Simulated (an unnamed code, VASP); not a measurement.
# Two plane-wave programs on BPd4

File INCAR:

```
PREC = Accurate ; ENCUT = 630
EDIFF = 1E-6 ; ISMEAR = 0
SIGMA = 0.1 ; LREAL = F
LASPH = T ; NELM = 120
ALGO = Normal ; ISIF = 2
LWAVE = F ; LCHARG = F
GGA = PE ; NBANDS = 46
GGA_COMPAT = F
```

File KPOINTS:

```
regular mesh
0
Gamma
  6 4 4
```

File POSCAR:

```
BPd4
1.0
    2.8920300000      0.0000000000      0.0000000000
    0.0000000000      4.3650078800      0.0000000000
    0.0000000000      0.0000000000      5.8563151400
B Pd
1 4
Direct
    0.5000000000      0.0000000000      0.8632270100
    0.5000000000      0.5000000000      0.8675609800
    0.0000000000      0.5000000000      0.3291640000
    0.0000000000      0.0000000000      0.6194700000
    0.5000000000      0.0000000000      0.1975780000
```

Input for the unnamed code:

```yaml
crystal:
  lattice:
    - [2.89203, 0.0, 0.0]
    - [0.0, 4.36500788, 0.0]
    - [0.0, 0.0, 5.85631514]
  atoms:
    - { symbol: B, position: [0.5, 0.0, 0.86322701] }
    - { symbol: Pd, position: [0.5, 0.5, 0.86756098] }
    - { symbol: Pd, position: [0.0, 0.5, 0.329164] }
    - { symbol: Pd, position: [0.0, 0.0, 0.61947] }
    - { symbol: Pd, position: [0.5, 0.0, 0.197578] }
basis:
  ecutwfc: 420
kpoints:
  mp_grid: { grid: [6, 4, 4] }
hamiltonian:
  xc: pbe
scf:
  occupations: { method: gaussian, width: 0.1 }
  lower_state_search: "off"
output:
  forces: true
  stress: true
  eigenvalues: true
```

Alike in both runs: task single point; functional PBE; k mesh 6 × 4 × 4; occupations gaussian, width 0.1 eV; no spin polarisation.

```csv
,VASP,unnamed code
version,VASP 6.6.1,unnamed code
potentials or method,"VASP PAW PBE potentials, release 64 (B, Pd_sv_GW)","scalar-relativistic, plane waves, PAW"
plane-wave cutoff (eV),630,420
valence electrons in the cell,75,75
```

|  | VASP | unnamed code | unnamed code less VASP |
| --- | --- | --- | --- |
| gap on the k mesh at the Fermi level (eV) | none | none | - |
| pressure (GPa) | -1.7 | -1.3 | +0.37 |
| traceless stress, the component that is largest in VASP (GPa) | -0.81 | -0.79 | +0.015 |
| rms of the force components (eV/Å) | 0.087 | 0.091 | +0.0040 |

Atom by atom the forces differ by 0.006 eV/Å (rms over components). A gap of «none» marks a metal or a gap that the smearing closes. The functional is the same, so the differences come from potentials, cutoffs and numerics.

The k mesh is coarse, so the values compare programs but aren't converged.

Run times:

|  | unnamed code | VASP |
| --- | --- | --- |
| wall time | 6.7 s | not given |
| run on | 1 thread | 1 core |
| processor | Arm Neoverse V2 | Intel Xeon 6975P-C (Granite Rapids) |
| launch command | `dft run input.yaml --threads 1 --pin off --max-ram 2560MiB --backend cpu --events-out ev --progress --plain --runs-dir out` | `mpirun -np 1 vasp_std > vasp.out` |

Each run was timed once on a shared host, so it is rough. A run may also have computed things that aren't shown. The unnamed code was a development build. These times show the scale of the cost.
